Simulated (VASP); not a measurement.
Here is a VASP 6.6.1 calculation.

The input INCAR:

```
SYSTEM = Mo
ALGO     = Normal         ! electronic algorithm
EDIFF    = 1E-8           ! SCF threshold, eV
ENCUT    = 520            ! plane-wave cutoff, eV
GGA      = PE             ! functional
ISIF     = 2              ! what is computed and relaxed
ISMEAR   = -1             ! smearing method
LASPH    = .TRUE.         ! aspherical terms in the spheres
LCHARG   = .FALSE.        ! write CHGCAR
LEFG     = .TRUE.       
LREAL    = .FALSE.        ! projectors in reciprocal space
LWAVE    = .FALSE.        ! write WAVECAR
NBANDS   = 13             ! bands
NELM     = 80             ! most SCF steps
PREC     = Accurate       ! precision mode
SIGMA    = 0.03           ! smearing width, eV
```

KPOINTS

```
k-points
0
G
  16 16 16
  0 0 0
```

The input POSCAR:

```
Mo
1.0
   -1.5800170238      1.5800170238      1.5800170238
    1.5800170238     -1.5800170238      1.5800170238
    1.5800170238      1.5800170238     -1.5800170238
Mo
1
Direct
    0.0000000000      0.0000000000      0.0000000000
```

Potentials or basis: VASP PAW PBE potentials, release 64 (Mo_sv).

Command:

```bash
$ cat potpaw_PBE.64/Mo_sv/POTCAR > POTCAR
$ mpirun -np 1 vasp_std > vasp.out
```

(1) Predict the band gap on the k mesh.

(2) Predict the pressure.

## Answers

(1) zero (band 7 reaches 16.38 eV, above the bottom of band 8 at 11.10 eV).

(2) 0.5 GPa.

Caveat: without QUAD_EFG the Cq values of the log hold for a quadrupole moment of 1 mb, not for the nuclei.

The VASP run behind this took 14 s of wall time on one MPI rank of Intel Xeon Platinum 8488C (Sapphire Rapids). The host was shared with other jobs.
